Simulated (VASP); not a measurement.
# C (C2/m) in VASP: further runs

Runs on C. Level: PBE+D3(BJ). Tasks: single point.

All numbers are computed with VASP 6.6.1; they aren't measurements. Logs are shortened: lines on timing, memory, paths and dates and some standing lists are left out, and cuts for length are marked.

**1. The cell of the first run**

The structure is monoclinic, space group C2/m (No. 12). The conventional cell has a = 4.269 Å, b = 2.465 Å, c = 3.650 Å, α = 90.00°, β = 112.95°, γ = 90.00°. Within 1.9 Å of C (site symmetry m) lie 3 C at 1.41 to 1.50 Å.

**2. Single point, PBE+D3(BJ) (atoms displaced along several vibrational modes)**

Contents of INCAR:

```
PREC     = Accurate       # precision mode
ENCUT    = 520            # plane-wave cutoff, eV
EDIFF    = 1E-6           # SCF threshold, eV
ISMEAR   = 0              # smearing method
SIGMA    = 0.05           # smearing width, eV
LREAL    = F              # projectors in reciprocal space
LASPH    = T              # aspherical terms in the spheres
NELM     = 100            # most SCF steps
ALGO     = Normal         # electronic algorithm
ISIF     = 2              # what is computed and relaxed
LWAVE    = F              # write WAVECAR
LCHARG   = T              # write CHGCAR
GGA      = PE             # functional
IVDW     = 12             # dispersion correction
LELF     = T              # ELF
LVHAR    = T            
NBANDS   = 11             # bands
```

Contents of KPOINTS:

```
regular mesh
0
Gamma
  15 15 15
```

Contents of POSCAR:

```
C
1.0
    1.2324809262      0.7115731945      3.3609366220
   -1.2324809262      0.7115731945      3.3609366220
    0.0000000000     -1.4231463891      3.3609366220
C
2
Direct
    0.1642003252      0.1642003252      0.1431202731
    0.8357996748      0.8357996748      0.8568797269
```

Potentials or basis: VASP PAW PBE potentials, release 64 (C).

Run with:

```bash
cat potpaw_PBE.64/C/POTCAR > POTCAR
mpirun -np 1 vasp_std > vasp.out
```

OUTCAR:

```text
PREC = Accurate
   ENCUT = 520
   EDIFF = 1E-6
   ISMEAR = 0
   LREAL = F
   LASPH = T
   NELM = 100
   ISIF = 2
   GGA = PE
   IVDW = 12
 IVDW          = 12

 ion  position               nearest neighbor table
   1  0.164  0.164  0.143-   2 1.41   2 1.41   2 1.50
   2  0.836  0.836  0.857-   1 1.41   1 1.41   1 1.50

  LATTYP: Found a trigonal (rhomboedric) cell.
 ALAT       =     3.6498274783
 COS(alpha) =     0.7719417768

  Lattice vectors:

 A1 = (   1.2324809262,   0.7115731945,   3.3609366220)
 A2 = (  -1.2324809262,   0.7115731945,   3.3609366220)
 A3 = (   0.0000000000,  -1.4231463891,   3.3609366220)

Analysis of symmetry for initial positions (statically):
=====================================================================
 Subroutine PRICEL returns:
 Original cell was already a primitive cell.

 Routine SETGRP: Setting up the symmetry group for a
 trigonal (rhombohedral) supercell.

 Subroutine GETGRP returns: Found  4 space group operations
 (whereof  4 operations were pure point group operations)
 out of a pool of 12 trial point group operations.

The static configuration has the point symmetry C_2h.

Analysis of symmetry for dynamics (positions and initial velocities):
=====================================================================
 Subroutine PRICEL returns:
 Original cell was already a primitive cell.

 Routine SETGRP: Setting up the symmetry group for a
 trigonal (rhombohedral) supercell.

 Subroutine GETGRP returns: Found  4 space group operations
 (whereof  4 operations were pure point group operations)
 out of a pool of 12 trial point group operations.

The dynamic configuration has the point symmetry C_2h.

 Subroutine INISYM returns: Found  4 space group operations
 (whereof  4 operations are pure point group operations),
 and found     1 'primitive' translations

----------------------------------------------------------------------------------------

                                     Primitive cell

  volume of cell :      17.6853

  direct lattice vectors                    reciprocal lattice vectors
     1.232480926  0.711573195  3.360936622     0.405685791  0.234222801  0.099178702
    -1.232480926  0.711573195  3.360936622    -0.405685791  0.234222801  0.099178702
     0.000000000 -1.423146389  3.360936622     0.000000000 -0.468445602  0.099178702

  length of vectors
     3.649827478  3.649827478  3.649827478     0.478829507  0.478829507  0.478829507

  position of ions in fractional coordinates (direct lattice)
     0.164200325  0.164200325  0.143120273
     0.835799675  0.835799675  0.856879727

[... 85 lines left out ...]
   TEBEG  =    0.0;   TEEND  =   0.0 temperature during run
   PSTRESS=    0.0 pullay stress
   NELECT =       8.0000    total number of electrons
   NUPDOWN=      -1.0000    fix difference up-down
   EMIN   =  10.00;   EMAX   =-10.00  energy-range for DOS
   EFERMI =   0.00;   METHOD = LEGACY
   ISMEAR =     0;   SIGMA  =   0.05  broadening in eV -4-tet -1-fermi 0-gaus
   EFERMI_NEDOS =   21; number of points for ismear=-14 and -15
   IALGO  =     38    algorithm
   IMIX   =      4    mixing-type and parameters
     AMIX     =   0.40;   BMIX     =  1.00
     AMIX_MAG =   1.60;   BMIX_MAG =  1.00
  volume/ion in A,a.u.               =       8.84        59.67
  Fermi-wavevector in a.u.,A,eV,Ry     =   1.256708  2.374834 21.487884  1.579315
  Thomas-Fermi vector in A             =   2.390403
   LORBIT       =      0    0 simple, 1 ext, 2 COOP (PROOUT), +10 PAW based schemes
   GGA     = PE    functional components
   LHFCALC =     F    Hartree Fock is set to
   AEXX    =    0.0000 exact exchange contribution
   IVDW    =    12    specifies the selected vdW correction
   LEPSILON=     F    determine dielectric tensor
   LRPA    =     F    only Hartree local field effects (RPA)
 non-spin polarized calculation
 Gauss-broadening in eV      SIGMA  =   0.05
  energy-cutoff  :      520.00
  volume of cell :       17.69
 maximum number of plane-waves:       490
   NGX = 13   NGY = 13   NGZ = 13

 number of electron       8.0000000 magnetization

 Free energy of the ion-electron system (eV)
  ---------------------------------------------------
  ext. energy  EPLUGINS =         0.00000000
  ---------------------------------------------------
  free energy    TOTEN  =       -18.03831468 eV

  energy without entropy =      -18.03831468  energy(sigma->0) =      -18.03831468

 E-fermi :   4.5759     XC(G=0): -10.3555

 val. band max:        4.4171959263   @ k =  -0.2000   0.4000   0.0667
 cond. band min:       4.7347225427   @ k =   0.2000  -0.1333  -0.4667
 fundamental gap:      0.3175266164
 Fermi energy:         4.5759405431

 k-point     1 :       0.0000    0.0000    0.0000
  band No.  band energies     occupation
      1     -14.9107      2.00000
      2      -1.7640      2.00000
      3       1.1100      2.00000
      4       2.8744      2.00000
      5       8.1248      0.00000
      6      11.8361      0.00000
      7      14.1395      0.00000
      8      16.5899      0.00000
      9      17.2130      0.00000
     10      27.3458      0.00000
     11      30.5675      0.00000
[... 309 lines left out ...]
 k-point    24 :       0.2667    0.0667   -0.0000
  band No.  band energies     occupation
      1     -13.5054      2.00000
      2      -2.3696      2.00000
      3      -0.5007      2.00000
      4       0.0940      2.00000
      5       9.4599      0.00000
      6      12.8828      0.00000
      7      13.9016      0.00000
      8      16.9938      0.00000
      9      19.6958      0.00000
     10      24.5106      0.00000
     11      28.2460      0.00000

 [... further k-points ...]

------------------------ aborting loop because EDIFF is reached ----------------------------------------

 Edisp (eV)   -0.31249

 E8    (eV) :    -0.0886

  FORCE on cell =-STRESS in cart. coord.  units (eV):
  Direction    XX          YY          ZZ          XY          YZ          ZX
  --------------------------------------------------------------------------------------
  -------------------------------------------------------------------------------------
  Total       0.83439    -0.24318    -0.68334     0.00000     0.52935     0.00000
  in kB      75.59052   -22.03085   -61.90611     0.00000    47.95572     0.00000
  external pressure =       -2.78 kB  Pullay stress =        0.00 kB

 VOLUME and BASIS-vectors are now :
 -----------------------------------------------------------------------------
  energy-cutoff  :      520.00
  volume of cell :       17.69
      direct lattice vectors                 reciprocal lattice vectors
     1.232480926  0.711573195  3.360936622     0.405685791  0.234222801  0.099178702
    -1.232480926  0.711573195  3.360936622    -0.405685791  0.234222801  0.099178702
     0.000000000 -1.423146389  3.360936622     0.000000000 -0.468445602  0.099178702

 POSITION                                       TOTAL-FORCE (eV/Angst)
 -----------------------------------------------------------------------------------
      0.00000      0.03000      1.58475         0.000000     -2.797107      3.068924
      0.00000     -0.03000      8.49806         0.000000      2.797107     -3.068924
 -----------------------------------------------------------------------------------
    total drift:                                0.000000     -0.000000     -0.000000

  FREE ENERGIE OF THE ION-ELECTRON SYSTEM (eV)
  ---------------------------------------------------
  free  energy   TOTEN  =       -18.3508020900 eV

  energy  without entropy=      -18.3508020872  energy(sigma->0) =      -18.35080209
```

It took 1.9 min on 1 thread of Intel Xeon 6975P-C (Granite Rapids), shared host; peak memory 0.27 GiB.

What came out:

```yaml
Free_energy: -18.3508 eV
Pressure: -0.3 GPa
Largest_force: 4.152 eV/Å
Dispersion_energy_per_atom: -0.156 eV
```

Forces in eV/Å, atoms in the order of the input:
```
C    0.000 -2.797  3.069
C    0.000  2.797 -3.069
```

Caveat: the cell differs from its parent crystal (atoms displaced along several vibrational modes); the stress differs along the axes, from -6 to 8 GPa; forces of over 1 eV/Å act on the atoms, so gaps and moduli don't describe the material at rest.

**3. Single point, PBE+D3(BJ) (atoms displaced along several vibrational modes)**

Contents of INCAR:

```
SYSTEM = C
PREC = Accurate
ENCUT = 520
EDIFF = 1E-6
ISMEAR = 0
SIGMA = 0.05
LREAL = .False.
LASPH = .True.
NELM = 100
ALGO = Normal
ISIF = 2
LWAVE = .False.
LCHARG = .False.
GGA = PE
IVDW = 12
NBANDS = 11
```

Contents of KPOINTS:

```
regular mesh
0
Gamma
  15 15 15
  0 0 0
```

Contents of POSCAR:

```
C
1.0
    1.2324809262      0.7115731945      3.3609366220
   -1.2324809262      0.7115731945      3.3609366220
    0.0000000000     -1.4231463891      3.3609366220
C
2
Direct
    0.1572532382      0.1572532382      0.1994133424
    0.8427467618      0.8427467618      0.8005866576
```

Potentials or basis: VASP PAW PBE potentials, release 64 (C).

Run with:

```bash
cat potpaw_PBE.64/C/POTCAR > POTCAR
mpirun -np 1 vasp_std > vasp.out
```

OUTCAR:

```text
SYSTEM = C
   PREC = Accurate
   ENCUT = 520
   EDIFF = 1E-6
   ISMEAR = 0
   LREAL = .False.
   LASPH = .True.
   NELM = 100
   ISIF = 2
   GGA = PE
   IVDW = 12
 IVDW          = 12

 ion  position               nearest neighbor table
   1  0.157  0.157  0.199-   2 1.31   2 1.49   2 1.49
   2  0.843  0.843  0.801-   1 1.31   1 1.49   1 1.49

  LATTYP: Found a trigonal (rhomboedric) cell.
 ALAT       =     3.6498274783
 COS(alpha) =     0.7719417768

  Lattice vectors:

 A1 = (   1.2324809262,   0.7115731945,   3.3609366220)
 A2 = (  -1.2324809262,   0.7115731945,   3.3609366220)
 A3 = (   0.0000000000,  -1.4231463891,   3.3609366220)

Analysis of symmetry for initial positions (statically):
=====================================================================
 Subroutine PRICEL returns:
 Original cell was already a primitive cell.

 Routine SETGRP: Setting up the symmetry group for a
 trigonal (rhombohedral) supercell.

 Subroutine GETGRP returns: Found  4 space group operations
 (whereof  4 operations were pure point group operations)
 out of a pool of 12 trial point group operations.

The static configuration has the point symmetry C_2h.

Analysis of symmetry for dynamics (positions and initial velocities):
=====================================================================
 Subroutine PRICEL returns:
 Original cell was already a primitive cell.

 Routine SETGRP: Setting up the symmetry group for a
 trigonal (rhombohedral) supercell.

 Subroutine GETGRP returns: Found  4 space group operations
 (whereof  4 operations were pure point group operations)
 out of a pool of 12 trial point group operations.

The dynamic configuration has the point symmetry C_2h.

 Subroutine INISYM returns: Found  4 space group operations
 (whereof  4 operations are pure point group operations),
 and found     1 'primitive' translations

[... 120 lines left out ...]
   LHFCALC =     F    Hartree Fock is set to
   AEXX    =    0.0000 exact exchange contribution
   IVDW    =    12    specifies the selected vdW correction
   LEPSILON=     F    determine dielectric tensor
   LRPA    =     F    only Hartree local field effects (RPA)
 non-spin polarized calculation
 Gauss-broadening in eV      SIGMA  =   0.05
  energy-cutoff  :      520.00
  volume of cell :       17.69
 maximum number of plane-waves:       490
   NGX = 13   NGY = 13   NGZ = 13

 number of electron       8.0000000 magnetization

 Free energy of the ion-electron system (eV)
  ---------------------------------------------------
  ext. energy  EPLUGINS =         0.00000000
  ---------------------------------------------------
  free energy    TOTEN  =       -17.93151975 eV

  energy without entropy =      -17.93151773  energy(sigma->0) =      -17.93151874

 E-fermi :   4.3821     XC(G=0): -10.3114

 val. band max:        4.2810286800   @ k =   0.3333   0.0667  -0.2667
 cond. band min:       4.4688939473   @ k =  -0.4000   0.4000   0.0000
 fundamental gap:      0.1878652673
 Fermi energy:         4.3821034112

 k-point     1 :       0.0000    0.0000    0.0000
  band No.  band energies     occupation
      1     -14.9953      2.00000
      2      -1.9211      2.00000
      3       0.0782      2.00000
      4       3.5755      2.00000
      5       8.7388      0.00000
      6      10.7415      0.00000
      7      14.9674      0.00000
      8      16.3094      0.00000
      9      17.6951      0.00000
     10      27.3181      0.00000
     11      29.5663      0.00000
[... 309 lines left out ...]
 k-point    24 :       0.2667    0.0667   -0.0000
  band No.  band energies     occupation
      1     -13.6095      2.00000
      2      -2.6567      2.00000
      3      -0.6779      2.00000
      4      -0.0488      2.00000
      5      10.7345      0.00000
      6      12.4758      0.00000
      7      12.6424      0.00000
      8      17.7682      0.00000
      9      20.4410      0.00000
     10      23.4960      0.00000
     11      27.4514      0.00000

 [... further k-points ...]

------------------------ aborting loop because EDIFF is reached ----------------------------------------

 Edisp (eV)   -0.31247

 E8    (eV) :    -0.0885

  FORCE on cell =-STRESS in cart. coord.  units (eV):
  Direction    XX          YY          ZZ          XY          YZ          ZX
  --------------------------------------------------------------------------------------
  -------------------------------------------------------------------------------------
  Total      -0.36556     2.88179    -0.11983     0.00000     0.68590     0.00000
  in kB     -33.11777   261.07239   -10.85628     0.00000    62.13799     0.00000
  external pressure =       72.37 kB  Pullay stress =        0.00 kB

 VOLUME and BASIS-vectors are now :
 -----------------------------------------------------------------------------
  energy-cutoff  :      520.00
  volume of cell :       17.69
      direct lattice vectors                 reciprocal lattice vectors
     1.232480926  0.711573195  3.360936622     0.405685791  0.234222801  0.099178702
    -1.232480926  0.711573195  3.360936622    -0.405685791  0.234222801  0.099178702
     0.000000000 -1.423146389  3.360936622     0.000000000 -0.468445602  0.099178702

 POSITION                                       TOTAL-FORCE (eV/Angst)
 -----------------------------------------------------------------------------------
      0.00000     -0.06000      1.72725         0.000000      7.295491     -1.405435
      0.00000      0.06000      8.35556         0.000000     -7.295491      1.405435
 -----------------------------------------------------------------------------------
    total drift:                                0.000000     -0.000000     -0.000000

  FREE ENERGIE OF THE ION-ELECTRON SYSTEM (eV)
  ---------------------------------------------------
  free  energy   TOTEN  =       -18.2439904914 eV

  energy  without entropy=      -18.2439884669  energy(sigma->0) =      -18.24398948
```

OSZICAR:

```text
N       E                     dE             d eps       ncg     rms          rms(c)
DAV:   1     0.628521943843E+01    0.62852E+01   -0.45727E+03 20489   0.665E+02
DAV:   2    -0.186043475172E+02   -0.24890E+02   -0.23717E+02 26051   0.131E+02
DAV:   3    -0.192029305653E+02   -0.59858E+00   -0.59730E+00 24855   0.170E+01
DAV:   4    -0.192052149725E+02   -0.22844E-02   -0.22842E-02 23123   0.129E+00
DAV:   5    -0.192052240902E+02   -0.91177E-05   -0.91178E-05 24998   0.748E-02    0.654E+00
DAV:   6    -0.182289826214E+02    0.97624E+00   -0.86624E-01 23035   0.556E+00    0.377E+00
DAV:   7    -0.179282832913E+02    0.30070E+00   -0.93767E-01 23635   0.581E+00    0.110E+00
DAV:   8    -0.179316849611E+02   -0.34017E-02   -0.21987E-02 22205   0.101E+00    0.115E-01
DAV:   9    -0.179314456949E+02    0.23927E-03   -0.89437E-04 24223   0.206E-01    0.507E-02
DAV:  10    -0.179315118195E+02   -0.66125E-04   -0.10443E-04 22249   0.750E-02    0.155E-02
DAV:  11    -0.179315192925E+02   -0.74730E-05   -0.88198E-06 23831   0.224E-02    0.516E-03
DAV:  12    -0.179315197544E+02   -0.46184E-06   -0.16966E-06 22482   0.932E-03
   1 F= -.18243990E+02 E0= -.18243989E+02  d E =-.202449E-05
```

stdout:

```text
POSCAR found type information on POSCAR C
 POSCAR found :  1 types and       2 ions
 scaLAPACK will be used
 LDA part: xc-table for (Slater+PW92), standard interpolation
 POSCAR, INCAR and KPOINTS ok, starting setup
 FFT: planning ... GRIDC
 FFT: planning ... GRID_SOFT
 FFT: planning ... GRID
 WAVECAR not read
 entering main loop
```

Wall time 100 s (1 thread of Intel Xeon 6975P-C (Granite Rapids), shared host); peak memory 0.27 GiB.

What came out:

- Free energy: -18.2440 eV
- Pressure: 7.2 GPa
- Largest force: 7.430 eV/Å
- Dispersion energy per atom: -0.156 eV

Forces on the atoms (eV/Å):
```
C    0.000  7.295 -1.405
C    0.000 -7.295  1.405
```

Stress tensor (GPa, compression positive):
```
-3.31  0.00  0.00
 0.00 26.11  6.21
 0.00  6.21 -1.09
```

Caveat: the cell differs from its parent crystal (atoms displaced along several vibrational modes); the stress differs along the axes, from -3 to 26 GPa; forces of over 1 eV/Å act on the atoms, so gaps and moduli don't describe the material at rest.
